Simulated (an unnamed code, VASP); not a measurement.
# CsCl: VASP beside the unnamed code

Contents of INCAR:

```
ALGO = Normal ; EDIFF = 1E-8
ENCUT = 400 ; GGA = PE
GGA_COMPAT = False ; ISIF = 2
ISMEAR = -1 ; LASPH = True
LCHARG = False ; LEFG = True
LREAL = False ; LWAVE = False
NBANDS = 15 ; NELM = 120
PREC = Accurate ; SIGMA = 0.03
```

The input KPOINTS:

```
k-points
0
Gamma
  6 6 6
```

Contents of POSCAR:

```
CsCl
1.0
    4.1570759255      0.0000000000      0.0000000000
    0.0000000000      4.1570759255      0.0000000000
    0.0000000000      0.0000000000      4.1570759255
Cs Cl
1 1
Direct
    0.0000000000      0.0000000000      0.0000000000
    0.5000000000      0.5000000000      0.5000000000
```

Input for the unnamed code:

```yaml
crystal:
  lattice:
    - [4.1570759255, 0.0, 0.0]
    - [0.0, 4.1570759255, 0.0]
    - [0.0, 0.0, 4.1570759255]
  atoms:
    - { symbol: Cs, position: [0.0, 0.0, 0.0] }
    - { symbol: Cl, position: [0.5, 0.5, 0.5] }
kpoints:
  mp_grid: { grid: [6, 6, 6] }
scf:
  occupations: { method: fermi_dirac, width: 0.03 }
hamiltonian:
  xc: pbe
  pseudopotentials: { kind: paw }
output:
  forces: true
  stress: true
  eigenvalues: true
  efg: { contact_densities: true }
```

Change from the starting cell: volume scaled by 1.025, PAW files.

Alike in both runs: task electric field gradients; functional PBE; k mesh 6 × 6 × 6; occupations fermi-dirac, width 0.03 eV; no spin polarisation.

|  | VASP | unnamed code |
| --- | --- | --- |
| version | VASP 6.6.1 | unnamed code |
| potentials or method | VASP PAW PBE potentials, release 64 (Cs_sv, Cl) | PAW with the unnamed code's default frozen-core files, scalar-relativistic |
| plane-wave cutoff (eV) | 400 | 420 |
| valence electrons in the cell | 16 | 16 |

|  | VASP | unnamed code | unnamed code less VASP |
| --- | --- | --- | --- |
| gap on the k mesh at the Fermi level (eV) | 5.15 | 5.16 | +0.012 |
| pressure (GPa) | 0.6 | 0.6 | -0.02 |

Neither program's run includes spin-orbit coupling.
